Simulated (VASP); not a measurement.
Set up this calculation in VASP 6.6.1, as the native input.

```yaml
Task: single point
Functional: PBE
Potentials_or_basis: VASP PAW PBE potentials, release 64 (Ga_d, P)
Cutoff: 500 eV
k_mesh: 6 × 4 × 6
Occupations: gaussian, width 0.1 eV
Spin: no spin polarisation
Dipole_correction: no
Further_INCAR_settings: ALGO = Normal; EDIFF = 1e-06; NBANDS = 26
```

The structure of GaP lies in POSCAR:

```
GaP
1.0
    3.8933074586      0.0000000000      0.0000000000
    0.0000000000      5.5059682105      0.0000000000
    0.0000000000      0.0000000000      3.8933074586
Ga P
2 2
Direct
    0.0000000000      0.0000000000      0.0000000000
    0.5000000000      0.5000000000      0.5000000000
    0.0000000000      0.2500000000      0.5000000000
    0.5000000000      0.7500000000      0.0000000000
```

These files were run (other wordings do the same):

INCAR

```
SYSTEM = GaP
PREC     = Accurate       ! precision mode
ENCUT    = 500            ! plane-wave cutoff, eV
EDIFF    = 1E-6           ! SCF threshold, eV
ISMEAR   = 0              ! smearing method
SIGMA    = 0.1            ! smearing width, eV
LREAL    = .FALSE.        ! projectors in reciprocal space
LASPH    = .TRUE.         ! aspherical terms in the spheres
NELM     = 120            ! most SCF steps
ALGO     = Normal         ! electronic algorithm
ISIF     = 2              ! what is computed and relaxed
LWAVE    = .FALSE.        ! write WAVECAR
LCHARG   = .FALSE.        ! write CHGCAR
GGA      = PE             ! functional
NBANDS   = 26             ! bands
GGA_COMPAT= .FALSE.
```

KPOINTS

```
Automatic mesh
0
G
  6 4 6
  0 0 0
```

Potentials or basis: VASP PAW PBE potentials, release 64 (Ga_d, P).

Launch:

```bash
$ cat potpaw_PBE.64/Ga_d/POTCAR potpaw_PBE.64/P/POTCAR > POTCAR
$ mpirun -np 1 vasp_std > vasp.out
```

It gave:

- Pressure: 0.0 GPa
- Band gap on the k mesh: 1.58 eV

Run time: 21 s on 1 thread of Intel Xeon 8481C, on a shared host, peak memory 0.2 GiB.
